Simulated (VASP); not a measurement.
Write the native input for VASP 6.6.1 that does the following.

```yaml
Task: single point
Functional: PBE
Dispersion: D3(BJ)
Potentials_or_basis: VASP PAW PBE potentials, release 64 (Ga_d, Sb)
Cutoff: 400 eV
k_mesh: 9 × 9 × 1
Occupations: gaussian, width 0.01 eV
Spin: no spin polarisation
Dipole_correction: yes
Further_INCAR_settings: ALGO = Normal; EDIFF = 1e-06; NBANDS = 16; NELMDL = -8
```

The structure of GaSb lies in POSCAR:

```
GaSb
1.0
    4.2740000000      0.0000000000      0.0000000000
   -2.1370000000      3.7013925758      0.0000000000
    0.0000000000      0.0000000000     28.0000000000
Ga Sb
1 1
Direct
    0.3333333333      0.6666666667      0.5134821429
    0.6666666667      0.3333333333      0.4865178571
```

The input as run:

INCAR

```
ALGO = Normal
DIPOL = 0.5 0.5 0.500
EDIFF = 1E-6
ENCUT = 400
GGA = PE
GGA_COMPAT = False
IDIPOL = 3
ISIF = 2
ISMEAR = 0
IVDW = 12
LASPH = True
LCHARG = True
LDIPOL = True
LELF = True
LREAL = False
LVACPOTAV = True
LVHAR = True
LWAVE = False
NBANDS = 16
NELM = 120
NELMDL = -8
PREC = Accurate
SIGMA = 0.01
```

KPOINTS

```
k-points
0
Gamma
  9 9 1
```

Potentials or basis: VASP PAW PBE potentials, release 64 (Ga_d, Sb).

Run with:

```bash
$ cat potpaw_PBE.64/Ga_d/POTCAR potpaw_PBE.64/Sb/POTCAR > POTCAR
$ mpirun -np 1 vasp_std > vasp.out
```

It gave:

```json
{
 "Largest force": "0.008 eV/Å",
 "Band gap on the k mesh": "1.04 eV (least direct gap 1.17 eV)",
 "Dispersion energy per atom": "-0.147 eV"
}
```

Caveat: spin-orbit coupling is left out, which moves the levels of the heavy elements.

Wall time 3.3 min on 1 thread of Intel Xeon 8259CL, on a shared host, peak memory 0.39 GiB.
